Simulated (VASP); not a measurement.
# Mn3Si: single point with LDA

Crystal: Mn3Si.

```
Mn Si
1.0
     2.79120    0.00000    0.00000
     0.00000    2.79120    0.00000
     0.00000    0.00000    5.68433
Mn Si
3 1
Direct
  0.50000 0.50000 0.00000
  0.00000 0.00000 0.25345
  0.00000 0.00000 0.74655
  0.50000 0.50000 0.50000
```

```json
{"Program": "VASP 6.6.1", "Task": "single point", "Functional": "LDA", "Potentials or basis": "VASP PAW LDA potentials, release 64 (Mn_pv, Si)", "Cutoff": "520 eV", "k mesh": "10 × 10 × 5", "Occupations": "fermi-dirac, width 0.05 eV", "Spin": "collinear spin, ferromagnetic start", "Starting moments": "[4.0, 4.0, 4.0, 0.0] μB"}
```

| Quantity | Value |
| --- | --- |
| Pressure | -19.2 GPa |
| Largest force | 0.235 eV/Å |
| Net moment | 0.91 μB per cell |
| Site moments | Mn +1.12, -0.13 (each value once); Si +0.02 μB |
| Valence electrons inside the program's atomic spheres | Mn 11.89, 12.03 (each value once); Si 1.64 |

Forces in eV/Å, atoms in the order of the input:
```
Mn   0.000  0.000  0.000
Mn   0.000  0.000 -0.235
Mn   0.000  0.000  0.235
Si   0.000  0.000  0.000
```

Stress tensor (GPa, compression positive):
```
-19.65   0.00   0.00
  0.00 -19.65   0.00
  0.00   0.00 -18.40
```

Levels at points of the mesh, in eV from the Fermi level:
Spin up:
```
           k point  band 19  band 20  band 21  band 22  band 23  band 24  band 25  band 26
(0.00, 0.00, 0.00)    -1.12    -1.06    -1.01     0.25     0.41     0.85     0.85     1.02
(0.50, 0.00, 0.00)    -1.14    -1.08    -0.54    -0.18     0.37     0.49     0.72     1.01
(0.50, 0.50, 0.00)    -0.84    -0.36    -0.13    -0.13     0.20     1.05     1.05     1.10
```
Spin down:
| k point | band 19 | band 20 | band 21 | band 22 | band 23 | band 24 |
| --- | --- | --- | --- | --- | --- | --- |
| (0.00, 0.00, 0.00) | -0.95 | -0.64 | -0.53 | 0.29 | 1.08 | 1.08 |
| (0.50, 0.00, 0.00) | -1.10 | -0.63 | -0.59 | 0.21 | 0.25 | 0.94 |
| (0.50, 0.50, 0.00) | -0.79 | -0.05 | -0.05 | 0.79 | 0.96 | 1.01 |

It took 3 min on 1 thread of Intel(R) Xeon(R) Platinum 8259CL CPU @ 2.50GHz (Skylake/Cascade Lake), with other jobs on the host, peak memory 0.24 GiB.

Caveat: the cell stands under tension.
